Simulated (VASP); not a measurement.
# In in VASP: single point with PBE

Aim: the single point of In with PBE.

Everything below comes from runs of VASP 6.6.1. Logs are shortened: lines on timing, memory, paths and dates and some standing lists are left out, and cuts for length are marked.

### Step 1. The cell of the first run

The cell holds a sublattice, 1 atom: a = 8.289 Å, b = 8.289 Å, c = 8.289 Å, α = 60.00°, β = 60.00°, γ = 60.00°.

### Step 2. Single point, PBE

Input file INCAR:

```
  PREC = Accurate
  ENCUT = 400
  EDIFF = 1E-6
  ISMEAR = 0
  SIGMA = 0.1
  LREAL = False
  LASPH = True
  NELM = 120
  ALGO = Normal
  ISIF = 2
  LWAVE = False
  LCHARG = False
  GGA = PE
  NBANDS = 12
  GGA_COMPAT = False
```

Input file KPOINTS:

```
regular mesh
0
Gamma
  4 4 4
```

Input file POSCAR:

```
In
1.0
    0.0000000000      5.8614440000      5.8614440000
    5.8614440000      0.0000000000      5.8614440000
    5.8614440000      5.8614440000      0.0000000000
In
1
Direct
    0.5000000000      0.5000000000      0.5000000000
```

Potentials or basis: VASP PAW PBE potentials, release 64 (In_d).

The run is started by

```bash
$ cat potpaw_PBE.64/In_d/POTCAR > POTCAR
$ mpirun -np 1 vasp_std > vasp.out
```

OUTCAR:

```text
PREC = Accurate
   ENCUT = 400
   EDIFF = 1E-6
   ISMEAR = 0
   LREAL = False
   LASPH = True
   NELM = 120
   ISIF = 2
   GGA = PE

 ion  position               nearest neighbor table
   1  0.500  0.500  0.500-

  LATTYP: Found a face centered cubic cell.
 ALAT       =    11.7228880000

  Lattice vectors:

 A1 = (   0.0000000000,   5.8614440000,   5.8614440000)
 A2 = (   5.8614440000,   0.0000000000,   5.8614440000)
 A3 = (   5.8614440000,   5.8614440000,   0.0000000000)

Analysis of symmetry for initial positions (statically):
=====================================================================
 Subroutine PRICEL returns:
 Original cell was already a primitive cell.

 Routine SETGRP: Setting up the symmetry group for a
 face centered cubic supercell.

 Subroutine GETGRP returns: Found 48 space group operations
 (whereof 48 operations were pure point group operations)
 out of a pool of 48 trial point group operations.

The static configuration has the point symmetry O_h .

Analysis of symmetry for dynamics (positions and initial velocities):
=====================================================================
 Subroutine PRICEL returns:
 Original cell was already a primitive cell.

 Routine SETGRP: Setting up the symmetry group for a
 face centered cubic supercell.

 Subroutine GETGRP returns: Found 48 space group operations
 (whereof 48 operations were pure point group operations)
 out of a pool of 48 trial point group operations.

The dynamic configuration has the point symmetry O_h .

 Subroutine INISYM returns: Found 48 space group operations
 (whereof 48 operations are pure point group operations),
 and found     1 'primitive' translations

----------------------------------------------------------------------------------------

                                     Primitive cell

  volume of cell :     402.7577

  direct lattice vectors                    reciprocal lattice vectors
     0.000000000  5.861444000  5.861444000    -0.085303212  0.085303212  0.085303212
     5.861444000  0.000000000  5.861444000     0.085303212 -0.085303212  0.085303212
     5.861444000  5.861444000  0.000000000     0.085303212  0.085303212 -0.085303212

  length of vectors
     8.289333600  8.289333600  8.289333600     0.147749497  0.147749497  0.147749497

  position of ions in fractional coordinates (direct lattice)
     0.500000000  0.500000000  0.500000000

  ion indices of the primitive-cell ions
   primitive index   ion index
                 1           1

----------------------------------------------------------------------------------------

 KPOINTS: regular mesh

Automatic generation of k-mesh.
 Grid dimensions read from file:
 generate k-points for:    4    4    4

 Generating k-lattice:

  Cartesian coordinates                     Fractional coordinates (reciprocal lattice)
    -0.021325803  0.021325803  0.021325803     0.250000000  0.000000000  0.000000000
     0.021325803 -0.021325803  0.021325803     0.000000000  0.250000000  0.000000000
     0.021325803  0.021325803 -0.021325803     0.000000000  0.000000000  0.250000000

  Length of vectors
     0.036937374  0.036937374  0.036937374

  Shift w.r.t. Gamma in fractional coordinates (k-lattice)
     0.000000000  0.000000000  0.000000000

 Subroutine IBZKPT returns following result:
 ===========================================

 Found      8 irreducible k-points:

 Following reciprocal coordinates:
            Coordinates               Weight
  0.000000  0.000000  0.000000      1.000000
  0.250000  0.000000  0.000000      8.000000
  0.500000  0.000000  0.000000      4.000000
  0.250000  0.250000  0.000000      6.000000
  0.500000  0.250000  0.000000     24.000000
 -0.250000  0.250000  0.000000     12.000000
  0.500000  0.500000  0.000000      3.000000
 -0.250000  0.500000  0.250000      6.000000
   k-points           NKPTS =      8   k-points in BZ     NKDIM =      8   number of bands    NBANDS=     12
   number of dos      NEDOS =    301   number of ions     NIONS =      1
   total plane-waves  NPLWV = 157464
   dimension x,y,z NGX =    54 NGY =   54 NGZ =   54
   dimension x,y,z NGXF=   108 NGYF=  108 NGZF=  108
   ions per type =               1
   NGX,Y,Z   is equivalent  to a cutoff of  10.83, 10.83, 10.83 a.u.
   NGXF,Y,Z  is equivalent  to a cutoff of  21.66, 21.66, 21.66 a.u.
 SYSTEM =  unknown system
   PREC   = accura    normal or accurate (medium, high low for compatibility)
   ISTART =      0    job   : 0-new  1-cont  2-samecut
   ICHARG =      2    charge: 1-file 2-atom 10-const
   ISPIN  =      1    spin polarized calculation?
   LNONCOLLINEAR =      F non collinear calculations
   LSORBIT =      F    spin-orbit coupling
   LASPH  =      T    aspherical Exc in radial PAW
   ENCUT  =  400.0 eV  29.40 Ry    5.42 a.u.  13.52 13.52 13.52*2*pi/ulx,y,z
   NELM   =    120;   NELMIN=  2; NELMDL= -5     # of ELM steps
   EDIFF  = 0.1E-05   stopping-criterion for ELM
   LREAL  =      F    real-space projection
   EDIFFG = 0.1E-04   stopping-criterion for IOM
   NSW    =      0    number of steps for IOM
   IBRION =     -1    ionic relax: 0-MD 1-quasi-New 2-CG
   NFREE  =      0    steps in history (QN), initial steepest desc. (CG)
   ISIF   =      2    stress and relaxation
   ISYM   =      2    0-nonsym 1-usesym 2-fastsym
   POTIM  = 0.5000    time-step for ionic-motion
   TEBEG  =    0.0;   TEEND  =   0.0 temperature during run
   PSTRESS=    0.0 pullay stress
   NELECT =      13.0000    total number of electrons
   NUPDOWN=      -1.0000    fix difference up-down
   EMIN   =  10.00;   EMAX   =-10.00  energy-range for DOS
   EFERMI =   0.00;   METHOD = LEGACY
   ISMEAR =     0;   SIGMA  =   0.10  broadening in eV -4-tet -1-fermi 0-gaus
   EFERMI_NEDOS =   21; number of points for ismear=-14 and -15
   IALGO  =     38    algorithm
   IMIX   =      4    mixing-type and parameters
     AMIX     =   0.40;   BMIX     =  1.00
     AMIX_MAG =   1.60;   BMIX_MAG =  1.00
  volume/ion in A,a.u.               =     402.76      2717.94
  Fermi-wavevector in a.u.,A,eV,Ry     =   0.521244  0.985009  3.696644  0.271696
  Thomas-Fermi vector in A             =   1.539482
   LORBIT       =      0    0 simple, 1 ext, 2 COOP (PROOUT), +10 PAW based schemes
   GGA     = PE    functional components
   LHFCALC =     F    Hartree Fock is set to
   AEXX    =    0.0000 exact exchange contribution
   IVDW    =     0    specifies the selected vdW correction
   LEPSILON=     F    determine dielectric tensor
   LRPA    =     F    only Hartree local field effects (RPA)
 non-spin polarized calculation
 Gauss-broadening in eV      SIGMA  =   0.10
  energy-cutoff  :      400.00
  volume of cell :      402.76
 maximum number of plane-waves:      7391
   NGX = 27   NGY = 27   NGZ = 27

 number of electron      13.0000010 magnetization

 Free energy of the ion-electron system (eV)
  ---------------------------------------------------
  ext. energy  EPLUGINS =         0.00000000
  ---------------------------------------------------
  free energy    TOTEN  =        -0.18031002 eV

  energy without entropy =       -0.11108561  energy(sigma->0) =       -0.14569782

 E-fermi :  -1.8626     XC(G=0):  -2.3620

 val. band max:       -1.8690586909   @ k =   0.5000   0.2500   0.0000
 cond. band min:      -1.8474385936   @ k =  -0.2500   0.2500   0.0000
 fundamental gap:      0.0216200973
 Fermi energy:        -1.8626355844

 k-point     1 :       0.0000    0.0000    0.0000
  band No.  band energies     occupation
      1     -17.9357      2.00000
      2     -17.9357      2.00000
      3     -17.9357      2.00000
      4     -17.9357      2.00000
      5     -17.9357      2.00000
      6      -7.4904      2.00000
      7      -1.6499      0.00263
      8      -1.6499      0.00263
      9      -1.6499      0.00263
     10      -0.2893      0.00000
     11       1.9829      0.00000
     12       1.9829      0.00000

 k-point     2 :       0.2500    0.0000    0.0000
  band No.  band energies     occupation
      1     -17.9356      2.00000
      2     -17.9356      2.00000
      3     -17.9356      2.00000
      4     -17.9356      2.00000
      5     -17.9356      2.00000
      6      -7.4873      2.00000
      7      -1.7997      0.37334
      8      -1.6651      0.00520
      9      -1.6651      0.00520
     10       0.0765      0.00000
     11       1.4832      0.00000
     12       2.0029      0.00000

 k-point     3 :       0.5000    0.0000    0.0000
  band No.  band energies     occupation
      1     -17.9357      2.00000
      2     -17.9357      2.00000
      3     -17.9356      2.00000
      4     -17.9356      2.00000
      5     -17.9356      2.00000
      6      -7.4841      2.00000
      7      -1.9146      1.53757
      8      -1.6797      0.00969
      9      -1.6797      0.00969
     10       0.4926      0.00000
     11       1.2091      0.00000
     12       1.8645      0.00000

 k-point     4 :       0.2500    0.2500    0.0000
  band No.  band energies     occupation
      1     -17.9357      2.00000
      2     -17.9356      2.00000
      3     -17.9356      2.00000
      4     -17.9356      2.00000
      5     -17.9356      2.00000
      6      -7.4862      2.00000
      7      -1.7951      0.33950
      8      -1.6946      0.01746
      9      -1.6946      0.01746
     10       0.2001      0.00000
     11       1.4289      0.00000
     12       1.7114      0.00000

 k-point     5 :       0.5000    0.2500    0.0000
  band No.  band energies     occupation
      1     -17.9356      2.00000
      2     -17.9356      2.00000
      3     -17.9356      2.00000
      4     -17.9356      2.00000
      5     -17.9356      2.00000
      6      -7.4830      2.00000
      7      -1.8691      1.07238
      8      -1.7527      0.11998
      9      -1.7091      0.02990
     10       0.7114      0.00000
     11       1.1850      0.00000
     12       1.4685      0.00000

 k-point     6 :      -0.2500    0.2500    0.0000
  band No.  band energies     occupation
      1     -17.9357      2.00000
      2     -17.9356      2.00000
      3     -17.9356      2.00000
      4     -17.9356      2.00000
      5     -17.9356      2.00000
      6      -7.4841      2.00000
      7      -1.8474      0.82983
      8      -1.7586      0.14114
      9      -1.6803      0.00991
     10       0.5466      0.00000
     11       1.3798      0.00000
     12       1.3853      0.00000

 k-point     7 :       0.5000    0.5000    0.0000
  band No.  band energies     occupation
      1     -17.9357      2.00000
      2     -17.9356      2.00000
      3     -17.9356      2.00000
      4     -17.9356      2.00000
      5     -17.9356      2.00000
      6      -7.4820      2.00000
      7      -1.8914      1.31608
      8      -1.7372      0.07607
      9      -1.7372      0.07607
     10       0.6967      0.00000
     11       1.1723      0.00000
     12       1.4968      0.00000

 k-point     8 :      -0.2500    0.5000    0.2500
  band No.  band energies     occupation
      1     -17.9356      2.00000
      2     -17.9356      2.00000
      3     -17.9356      2.00000
      4     -17.9356      2.00000
      5     -17.9356      2.00000
      6      -7.4820      2.00000
      7      -1.8181      0.52905
      8      -1.8181      0.52904
      9      -1.7457      0.09830
     10       1.0487      0.00000
     11       1.3393      0.00000
     12       1.3393      0.00000

------------------------ aborting loop because EDIFF is reached ----------------------------------------

  FORCE on cell =-STRESS in cart. coord.  units (eV):
  Direction    XX          YY          ZZ          XY          YZ          ZX
  --------------------------------------------------------------------------------------
  -------------------------------------------------------------------------------------
  Total       -0.2174952     -0.2174952     -0.2174952     -0.0000000      0.0000000      0.0000000
  in kB       -0.8651999     -0.8651999     -0.8651999     -0.0000000      0.0000000      0.0000000
  external PRESSURE =      -0.8651999 kB  Pullay stress =       0.0000000 kB

 VOLUME and BASIS-vectors are now :
 -----------------------------------------------------------------------------
  energy-cutoff  :      400.00
  volume of cell :      402.76
      direct lattice vectors                 reciprocal lattice vectors
     0.000000000  5.861444000  5.861444000    -0.085303212  0.085303212  0.085303212
     5.861444000  0.000000000  5.861444000     0.085303212 -0.085303212  0.085303212
     5.861444000  5.861444000  0.000000000     0.085303212  0.085303212 -0.085303212

 POSITION                                       TOTAL-FORCE (eV/Angst)
 -----------------------------------------------------------------------------------
      5.86144      5.86144      5.86144        -0.000000     -0.000000     -0.000000
 -----------------------------------------------------------------------------------
    total drift:                                0.000000      0.000000      0.000000

  FREE ENERGIE OF THE ION-ELECTRON SYSTEM (eV)
  ---------------------------------------------------
  free  energy   TOTEN  =        -0.1803100225 eV

  energy  without entropy=       -0.1110856144  energy(sigma->0) =       -0.14569782
```

Wall time 55 s (1 thread of Intel Xeon 8259CL, shared host); peak memory 0.38 GiB.

What came out:

| Property | Result |
| --- | --- |
| Free energy | -0.1803 eV |
| Pressure | -0.1 GPa |
| Band gap on the k mesh | zero (an odd number of electrons rules out a gap without spin polarisation) |

Levels at points of the mesh, in eV from the Fermi level:
```csv
k point,band 4,band 5,band 6,band 7,band 8,band 9
"(0.00, 0.00, 0.00)",-16.07,-16.07,-5.63,0.21,0.21,0.21
"(0.50, 0.00, 0.00)",-16.07,-16.07,-5.62,-0.05,0.18,0.18
"(0.50, 0.50, 0.00)",-16.07,-16.07,-5.62,-0.03,0.13,0.13
```

Caveat: spin-orbit coupling is left out, which moves the levels of the heavy elements.

The gap in the log of VASP goes by the Fermi energy; the results here count the filled bands.